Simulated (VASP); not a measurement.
Here is a VASP 6.6.1 calculation.

INCAR

```
PREC = Accurate
ENCUT = 520
EDIFF = 1E-7
ISMEAR = 0
SIGMA = 0.05
LREAL = Auto
LASPH = True
NELM = 60
ALGO = Normal
ISIF = 2
LWAVE = False
LCHARG = True
GGA = PE
LELF = True
LVHAR = True
NBANDS = 42
NELECT = 56.0
```

KPOINTS

```
regular mesh
0
Gamma
  6 6 6
```

POSCAR

```
B8N7
1.0
   -1.2770455854     -2.2119078376     -4.2240394007
   -1.2770455854     -2.2119078376      4.2240394007
   -2.5540911709      4.4238156750      0.0000000000
B N
8 7
Direct
    0.6667526990      0.6665806343      0.8333333333
    0.6667526990      0.6665806343      0.3333333333
    0.1667526990      0.1665806343      0.8333333333
    0.1667526990      0.1665806343      0.3333333333
    0.0834193657      0.5832473010      0.1666666667
    0.0834193657      0.5832473010      0.6666666667
    0.5834193657      0.0832473010      0.1666666667
    0.5834193657      0.0832473010      0.6666666667
    0.8145220241      0.4396940888      0.6260540282
    0.3540806343      0.9792526990      0.8333333333
    0.3540806343      0.9792526990      0.3333333333
    0.2707473010      0.3959193657      0.1666666667
    0.2707473010      0.3959193657      0.6666666667
    0.7707473010      0.8959193657      0.1666666667
    0.7707473010      0.8959193657      0.6666666667
```

Potentials or basis: VASP PAW PBE potentials, release 64 (B, N).

Command:

```bash
$ cat potpaw_PBE.64/B/POTCAR potpaw_PBE.64/N/POTCAR > POTCAR
$ mpirun -np 1 vasp_std > vasp.out
```

(1) Predict the largest force.

Answers

(1) 29.421 eV/Å.

Caveat: the cell carries a net charge on a neutralising background, which shifts energy and pressure; the cell differs from its parent crystal (atoms taken out, atom 9 moved 0.625 of the way to it and +0.175 Å across, host rigid).

Cost: the PBE single point behind this (15 atoms in its input) took 47 min (wall time) on one MPI rank of Intel Xeon 8259CL. The machine was shared with other jobs, which can slow a run.
